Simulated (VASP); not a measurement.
Here is a VASP 6.6.1 calculation.

File INCAR:

```
SYSTEM = NiSb2
PREC = Accurate
ENCUT = 520
EDIFF = 1E-7
ISMEAR = -1
SIGMA = 0.1
LREAL = .False.
LASPH = .True.
NELM = 150
ALGO = Normal
ISIF = 2
LWAVE = .False.
LCHARG = .True.
LMAXMIX = 4
LDAU = .True.
LDAUTYPE = 2
LDAUL = 2 -1
LDAUU = 2.2 0
LDAUJ = 0 0
LDAUPRINT = 1
GGA = PE
LELF = .True.
LVHAR = .True.
NBANDS = 29
```

KPOINTS

```
regular mesh
0
Gamma
  6 5 8
  0 0 0
```

The input POSCAR:

```
NiSb2
1.0
    5.1837000000      0.0000000000      0.0000000000
    0.0000000000      6.3184000000      0.0000000000
    0.0000000000      0.0000000000      3.4808000000
Ni Sb
2 4
Direct
    0.0000000000      0.0000000000      0.0000000000
    0.5000000000      0.5000000000      0.5000000000
    0.2189000000      0.3593000000      0.0000000000
    0.7811000000      0.6407000000      0.0000000000
    0.7189000000      0.1407000000      0.5000000000
    0.2811000000      0.8593000000      0.5000000000
```

Potentials or basis: VASP PAW PBE potentials, release 64 (Ni, Sb).

Run with:

```console
$ cat potpaw_PBE.64/Ni/POTCAR potpaw_PBE.64/Sb/POTCAR > POTCAR
$ mpirun -np 1 vasp_std > vasp.out
```

Problem. What does it give for the pressure?

Solution. 14.2 GPa.

Problem. Predict the largest force.

Solution. 0.898 eV/Å.

Problem. Estimate the band gap on the k mesh.

Solution. Zero (bands 20 and 21 overlap by 2.28 eV).

Forces on the atoms (eV/Å):
```
Ni   0.000  0.000  0.000
Ni   0.000  0.000  0.000
Sb  -0.813 -0.383  0.000
Sb   0.813  0.383  0.000
Sb  -0.813  0.383  0.000
Sb   0.813 -0.383  0.000
```

Caveat: the cell stands under pressure; spin-orbit coupling is left out, which moves the levels of the heavy elements; U without spin polarisation on a metal has little footing; the U is typed as a test and isn't derived for this compound. Spin polarisation is off, so any magnetic state and its effect on volume and gap are missing.

Cost: the PBE+U single point behind this (6 atoms in its input) took 2.8 min (wall time) on one MPI rank of Intel Xeon Platinum 8488C (Sapphire Rapids). The host was shared, so the time is rough.
